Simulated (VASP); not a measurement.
# Sc12H4C in VASP: single point with PBE+D3(BJ)

Aim: the single point of Sc12H4C with PBE+D3(BJ).

Everything below comes from runs of VASP 6.6.1. Logs are shortened: lines on timing, memory, paths and dates and some standing lists are left out, and cuts for length are marked.

### 1 The cell of the first run

The cell holds a slab with vacuum, 17 atoms: a = 6.620 Å, b = 6.620 Å, c = 17.276 Å, α = 90.00°, β = 90.00°, γ = 60.00°.

### 2 Single point, PBE+D3(BJ)

Contents of INCAR:

```
SYSTEM = Sc12H4C
PREC = Accurate ; ENCUT = 520
EDIFF = 1E-6 ; ISMEAR = 0
SIGMA = 0.1 ; LREAL = .False.
LASPH = .True. ; NELM = 120
ALGO = Normal ; ISIF = 2
LWAVE = .False. ; LCHARG = .True.
GGA = PE ; IVDW = 12
LELF = .True. ; LVHAR = .True.
NBANDS = 84 ; GGA_COMPAT = .False.
NELMDL = -8
```

Contents of KPOINTS:

```
Automatic mesh
0
Gamma
  4 4 1
  0 0 0
```

Contents of POSCAR:

```
Sc12H4C
1.0
    6.6200000000      0.0000000000      0.0000000000
    3.3100000000      5.7330880000      0.0000000000
    0.0000000000      0.0000000000     17.2761400000
Sc C H
12 1 4
Direct
    0.0000000000      0.0000000000      0.0578833000
    0.5000000000      0.0000000000      0.0578833000
   -0.0000000100      0.5000000200      0.0578833000
    0.4999999900      0.5000000200      0.0578833000
   -0.1679156741      0.3358152606      0.1997210631
    0.3333353140      0.3333257753      0.2028734412
   -0.1679039227      0.8320865437      0.1997183479
    0.3358157839      0.8320986645      0.1997194993
   -0.0000056844      0.0000128172      0.3390353749
    0.5027963396     -0.0054921432      0.3438323099
   -0.0054880257      0.5026799617      0.3438398663
    0.5026936901      0.5027859935      0.3438453466
    0.3331579016      0.3339078009      0.5384895010
    0.5140409823      0.2387891668      0.5174642828
    0.2472973219      0.5147019668      0.5173734928
    0.2381371079      0.2479572604      0.5175445489
    0.3331562100      0.3341920399      0.6019478802
```

Potentials or basis: VASP PAW PBE potentials, release 64 (Sc_sv, C, H).

Run with:

```
$ cat potpaw_PBE.64/Sc_sv/POTCAR potpaw_PBE.64/C/POTCAR potpaw_PBE.64/H/POTCAR > POTCAR
$ mpirun -np 1 vasp_std > vasp.out
```

OUTCAR:

```text
SYSTEM = Sc12H4C
   PREC = Accurate
   ENCUT = 520
   EDIFF = 1E-6
   ISMEAR = 0
   LREAL = .False.
   LASPH = .True.
   NELM = 120
   ISIF = 2
   GGA = PE
   IVDW = 12
   NELMDL = -8
 IVDW          = 12

 ion  position               nearest neighbor table
   1  0.000  0.000  0.058-   7 3.12   8 3.12   5 3.12   4 3.31   3 3.31   2 3.31   2 3.31   4 3.31
                             3 3.31
   2  0.500  0.000  0.058-   8 3.10   7 3.10   6 3.15   4 3.31   3 3.31   1 3.31   1 3.31   3 3.31
                             4 3.31
   3  1.000  0.500  0.058-   7 3.10   5 3.10   6 3.15   2 3.31   1 3.31   4 3.31   4 3.31   1 3.31
                             2 3.31
   4  0.500  0.500  0.058-   5 3.10   8 3.10   6 3.15   2 3.31   1 3.31   3 3.31   3 3.31   2 3.31
                             1 3.31
   5  0.832  0.336  0.200-   9 3.08   4 3.10   3 3.10   1 3.12  11 3.12  12 3.13   8 3.29   7 3.29
                             6 3.31   6 3.31   7 3.33   8 3.33
   6  0.333  0.333  0.203-  10 3.12  11 3.12  12 3.12   2 3.15   3 3.15   4 3.15   8 3.31   5 3.31
                             7 3.31   7 3.31   5 3.31   8 3.31
   7  0.832  0.832  0.200-   9 3.08   3 3.10   2 3.10   1 3.12  10 3.12  11 3.13   8 3.29   5 3.29
                             6 3.31   6 3.31   5 3.33   8 3.33
   8  0.336  0.832  0.200-   9 3.08   2 3.10   4 3.10   1 3.12  12 3.12  10 3.12   7 3.29   5 3.29
                             6 3.31   6 3.31   5 3.33   7 3.33
   9  1.000  0.000  0.339-   5 3.08   8 3.08   7 3.08  11 3.31  10 3.31  12 3.31  12 3.31  10 3.31
                            11 3.31
  10  0.503  0.995  0.344-   6 3.12   7 3.12   8 3.12  11 3.26  12 3.26   9 3.31   9 3.31  12 3.36
                            11 3.36
  11  0.995  0.503  0.344-   6 3.12   5 3.12   7 3.13  12 3.26  10 3.26   9 3.31   9 3.31  10 3.36
                            12 3.36
  12  0.503  0.503  0.344-   6 3.12   8 3.12   5 3.13  11 3.26  10 3.26   9 3.31   9 3.31  10 3.36
                            11 3.36
  13  0.333  0.334  0.538-  17 1.10  16 1.10  14 1.10  15 1.10
  14  0.514  0.239  0.517-  13 1.10
  15  0.247  0.515  0.517-  13 1.10
  16  0.238  0.248  0.518-  13 1.10
  17  0.333  0.334  0.602-  13 1.10

  LATTYP: Found a hexagonal cell.
 ALAT       =     6.6199998501
 C/A-ratio  =     2.6096888808

  Lattice vectors:

 A1 = (  -3.3100000000,  -5.7330880000,   0.0000000000)
 A2 = (   6.6200000000,   0.0000000000,   0.0000000000)
 A3 = (   0.0000000000,   0.0000000000,  17.2761400000)

Analysis of symmetry for initial positions (statically):
=====================================================================
 Subroutine PRICEL returns:
 Original cell was already a primitive cell.

 Routine SETGRP: Setting up the symmetry group for a
 hexagonal supercell.

 Subroutine GETGRP returns: Found  1 space group operations
 (whereof  1 operations were pure point group operations)
[... 144 lines left out ...]
   EMIN   =  10.00;   EMAX   =-10.00  energy-range for DOS
   EFERMI =   0.00;   METHOD = LEGACY
   ISMEAR =     0;   SIGMA  =   0.10  broadening in eV -4-tet -1-fermi 0-gaus
   EFERMI_NEDOS =   21; number of points for ismear=-14 and -15
   IALGO  =     38    algorithm
   IMIX   =      4    mixing-type and parameters
     AMIX     =   0.40;   BMIX     =  1.00
     AMIX_MAG =   1.60;   BMIX_MAG =  1.00
  volume/ion in A,a.u.               =      38.57       260.28
  Fermi-wavevector in a.u.,A,eV,Ry     =   0.978483  1.849064 13.026599  0.957428
  Thomas-Fermi vector in A             =   2.109262
   LORBIT       =      0    0 simple, 1 ext, 2 COOP (PROOUT), +10 PAW based schemes
   GGA     = PE    functional components
   LHFCALC =     F    Hartree Fock is set to
   AEXX    =    0.0000 exact exchange contribution
   IVDW    =    12    specifies the selected vdW correction
   LEPSILON=     F    determine dielectric tensor
   LRPA    =     F    only Hartree local field effects (RPA)
 non-spin polarized calculation
 Gauss-broadening in eV      SIGMA  =   0.10
  energy-cutoff  :      520.00
  volume of cell :      655.68
 maximum number of plane-waves:     17741
 NGX is ok and might be reduce to    50

 number of electron     140.0000007 magnetization

 Free energy of the ion-electron system (eV)
  ---------------------------------------------------
  ext. energy  EPLUGINS =         0.00000000
  ---------------------------------------------------
  free energy    TOTEN  =       -93.12180814 eV

  energy without entropy =      -92.98130956  energy(sigma->0) =      -93.05155885

 E-fermi :   0.2478     XC(G=0):  -5.9011

 val. band max:        0.2343373299   @ k =   0.5000   0.5000   0.0000
 cond. band min:       0.2559697846   @ k =   0.5000   0.5000   0.0000
 fundamental gap:      0.0216324547
 Fermi energy:         0.2478219832

 k-point     1 :       0.0000    0.0000    0.0000
  band No.  band energies     occupation
      1     -49.4673      2.00000
      2     -49.4546      2.00000
      3     -49.4353      2.00000
      4     -49.4353      2.00000
      5     -49.4267      2.00000
      6     -49.4240      2.00000
[... 839 lines left out ...]
     81       0.8504      0.00000
     82       1.1129      0.00000
 [bands above 82 left out]

------------------------ aborting loop because EDIFF is reached ----------------------------------------

 Edisp (eV)   -3.52181

 E8    (eV) :    -1.7343

  FORCE on cell =-STRESS in cart. coord.  units (eV):
  Direction    XX          YY          ZZ          XY          YZ          ZX
  --------------------------------------------------------------------------------------
  -------------------------------------------------------------------------------------
  Total      -4.35187    -4.35148    -0.18478    -0.00006     0.00026     0.00019
  in kB     -10.63391   -10.63297    -0.45152    -0.00013     0.00064     0.00047
  external pressure =       -7.24 kB  Pullay stress =        0.00 kB

 VOLUME and BASIS-vectors are now :
 -----------------------------------------------------------------------------
  energy-cutoff  :      520.00
  volume of cell :      655.68
      direct lattice vectors                 reciprocal lattice vectors
     6.620000000  0.000000000  0.000000000     0.151057402 -0.087213034  0.000000000
     3.310000000  5.733088000  0.000000000     0.000000000  0.174426068  0.000000000
     0.000000000  0.000000000 17.276140000     0.000000000  0.000000000  0.057883300

 POSITION                                       TOTAL-FORCE (eV/Angst)
 -----------------------------------------------------------------------------------
      0.00000      0.00000      1.00000        -0.000014      0.000012     -0.003490
      3.31000      0.00000      1.00000        -0.000005     -0.010961     -0.008490
      8.27500      2.86654      1.00000        -0.009534      0.005460     -0.008494
      4.96500      2.86654      1.00000         0.009503      0.005457     -0.008582
      6.61995      1.92526      3.45041        -0.000255      0.001361     -0.001762
      3.30999      1.91099      3.50487        -0.000027     -0.000085      0.000935
[... 9 lines left out ...]
      2.39721      1.42156      8.94117         0.003632      0.000635      0.002431
      3.31167      1.91595     10.39934        -0.000012      0.000042      0.020097
 -----------------------------------------------------------------------------------
    total drift:                                0.000036      0.000059     -0.000789

  FREE ENERGIE OF THE ION-ELECTRON SYSTEM (eV)
  ---------------------------------------------------
  free  energy   TOTEN  =       -96.6436163398 eV

  energy  without entropy=      -96.5031177617  energy(sigma->0) =      -96.57336705
```

Run time: 33 min. Hardware: 1 thread of Oxide Virtual Turin-like, shared host; peak memory 0.84 GiB.

Results:

```
Free energy                : -96.6436 eV
Largest force              : 0.029 eV/Å
Band gap on the k mesh     : zero (bands 70 and 71 overlap by 0.02 eV)
Dispersion energy per atom : -0.207 eV
```

Forces on the atoms (eV/Å):
```
Sc   0.000  0.000 -0.003
Sc   0.000 -0.011 -0.008
Sc  -0.010  0.005 -0.008
Sc   0.010  0.005 -0.009
Sc   0.000  0.001 -0.002
Sc   0.000  0.000  0.001
Sc  -0.001 -0.001 -0.002
Sc   0.001  0.000 -0.002
Sc   0.000  0.000  0.009
Sc  -0.002 -0.003  0.009
Sc  -0.002  0.003  0.009
Sc   0.004  0.000  0.009
C    0.000  0.000 -0.029
H   -0.002  0.003  0.002
H   -0.001 -0.003  0.002
H    0.004  0.001  0.002
H    0.000  0.000  0.020
```

Levels at points of the mesh, in eV from the Fermi level:
| k point | band 67 | band 68 | band 69 | band 70 | band 71 | band 72 | band 73 | band 74 |
| --- | --- | --- | --- | --- | --- | --- | --- | --- |
| (0.00, 0.00, 0.00) | -0.33 | -0.27 | -0.25 | -0.25 | 0.01 | 0.13 | 0.49 | 0.49 |
| (0.50, 0.00, 0.00) | -0.15 | -0.13 | -0.04 | -0.01 | 0.01 | 0.03 | 0.04 | 0.12 |
| (0.50, 0.50, 0.00) | -0.15 | -0.13 | -0.04 | -0.01 | 0.01 | 0.03 | 0.04 | 0.12 |
| (0.00, 0.50, 0.00) | -0.15 | -0.13 | -0.04 | -0.01 | 0.01 | 0.03 | 0.04 | 0.12 |

Caveat: there is no dipole correction, which matters where the two faces differ.

The gap in the log of VASP goes by the Fermi energy; the results here count the filled bands.